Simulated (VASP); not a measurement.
Here is a VASP 6.6.1 calculation.

The input INCAR:

```
SYSTEM = HfB3
ALGO = Normal
EDIFF = 1E-7
EDIFFG = -0.04
ENCUT = 500
GGA = PE
GGA_COMPAT = .False.
IBRION = 2
ISIF = 3
ISMEAR = 0
LASPH = .True.
LCHARG = .False.
LREAL = .False.
LWAVE = .False.
NELM = 120
NELMIN = 4
NSW = 90
PREC = Accurate
SIGMA = 0.1
```

Contents of KPOINTS:

```
k-points
0
Gamma
  6 6 6
  0 0 0
```

POSCAR

```
HfB3
1.0
   -2.2804405000      2.2804405000      2.2804405000
    2.2804405000     -2.2804405000      2.2804405000
    2.2804405000      2.2804405000     -2.2804405000
Hf B
1 3
Direct
    0.0000000000      0.0000000000      0.0000000000
    0.0000000000      0.5000000000      0.5000000000
    0.5000000000      0.0000000000      0.5000000000
    0.5000000000      0.5000000000      0.0000000000
```

Potentials or basis: VASP PAW PBE potentials, release 64 (Hf_pv, B).

Command:

```console
$ cat potpaw_PBE.64/Hf_pv/POTCAR potpaw_PBE.64/B/POTCAR > POTCAR
$ mpirun -np 1 vasp_std > vasp.out
```

What does it give for the relaxed cell?

a = 3.934 Å, b = 3.934 Å, c = 3.934 Å, α = 109.47°, β = 109.47°, γ = 109.47°.

Estimate the band gap on the k mesh.

zero (an odd number of electrons rules out a gap without spin polarisation).

Predict the space group after relaxing (to 0.1 Å).

Im-3m (No. 229).

What does it give for the relaxed volume?

11.72 Å³/atom.

The path:
```
step  energy change (eV)  largest force (eV/Å)  pressure (GPa)  volume (Å³)
   1              0.0000                0.0000           -1.12        47.44
   2             -0.0015                0.0000            0.25        46.87
```

Caveat: spin-orbit coupling is left out, which moves the levels of the heavy elements; an odd number of electrons without spin polarisation forces a metal; a magnetic or distorted state may lie lower.

Run time: the PBE cell relaxation behind this (4 atoms in its input) took 21 s of wall time on one MPI rank of Intel Xeon 8481C. The host was shared with other jobs.
